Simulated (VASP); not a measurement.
# Li2Rh: relaxation of shape and atoms at fixed volume with PBE

Crystal: Li2Rh.

```xyz
3
Lattice="2.6552 0.0000 0.0000 -1.3276 2.2994 0.0000 0.0000 0.0000 6.5841" Properties=species:S:1:pos:R:3 pbc="T T T"
Li    0.0000    1.5330    2.0262
Li    1.3276    0.7665    4.5579
Rh    0.0000    0.0000    0.0000
```

* Program: VASP 6.6.1
* Task: relaxation of shape and atoms at fixed volume
* Functional: PBE
* Potentials or basis: VASP PAW PBE potentials, release 64 (Li_sv, Rh_pv)
* Cutoff: 600 eV
* k mesh: 18 × 18 × 8
* Occupations: gaussian, width 0.1 eV
* Spin: no spin polarisation
* Dipole correction: no
* Further INCAR settings: ALGO = Fast; EDIFF = 1e-06; IBRION = 2; EDIFFG = -0.01; NSW = 50; ISIF = 4

```json
{
  "Energy gained by relaxing": "1.0 meV/atom",
  "Ionic steps": "6",
  "Pressure after relaxing": "5.9 GPa",
  "Band gap on the k mesh": "zero (an odd number of electrons rules out a gap without spin polarisation)"
}
```

The path:
```csv
step,energy change (eV),largest force (eV/Å),pressure (GPa),volume (Å³)
1,0.0000,0.1039,6.61,40.20
2,-0.0015,0.0819,6.39,40.20
3,-0.0027,0.0244,5.82,40.20
4,-0.0027,0.0348,5.93,40.20
5,-0.0030,0.0164,5.89,40.20
6,-0.0031,0.0017,5.86,40.20
```

Final structure:
```
Li Rh
1.0
     2.66379    0.00000    0.00000
    -1.33190    2.30691    0.00000
     0.00000    0.00000    6.54151
Li Rh
2 1
Cartesian
  0.0000 1.5379 2.0348
  1.3319 0.7690 4.5067
  0.0000 0.0000 0.0000
```

Levels at points of the mesh, in eV from the Fermi level:
| k point | band 6 | band 7 | band 8 | band 9 | band 10 | band 11 | band 12 | band 13 | band 14 |
| --- | --- | --- | --- | --- | --- | --- | --- | --- | --- |
| (0.00, 0.00, 0.00) | -5.83 | -3.70 | -2.06 | -2.06 | -1.54 | -0.97 | 0.19 | 0.19 | 7.57 |
| (0.50, 0.00, 0.00) | -4.78 | -3.71 | -1.73 | -0.55 | 1.00 | 1.49 | 2.39 | 2.97 | 5.51 |
| (0.00, 0.00, 0.50) | -5.79 | -3.15 | -3.13 | -2.06 | -2.06 | 0.19 | 0.19 | 0.58 | 5.89 |
| (0.50, 0.00, 0.50) | -4.78 | -3.69 | -1.57 | -0.55 | 0.39 | 1.49 | 2.55 | 3.02 | 6.25 |

Run time: 25 min on 1 thread of Intel Xeon 8259CL, on a shared host, peak memory 0.33 GiB.

Caveat: the cutoff is under 1.25 times the usual one of these potentials, so pressure, stress and relaxed cells hold a basis-set (Pulay) error.
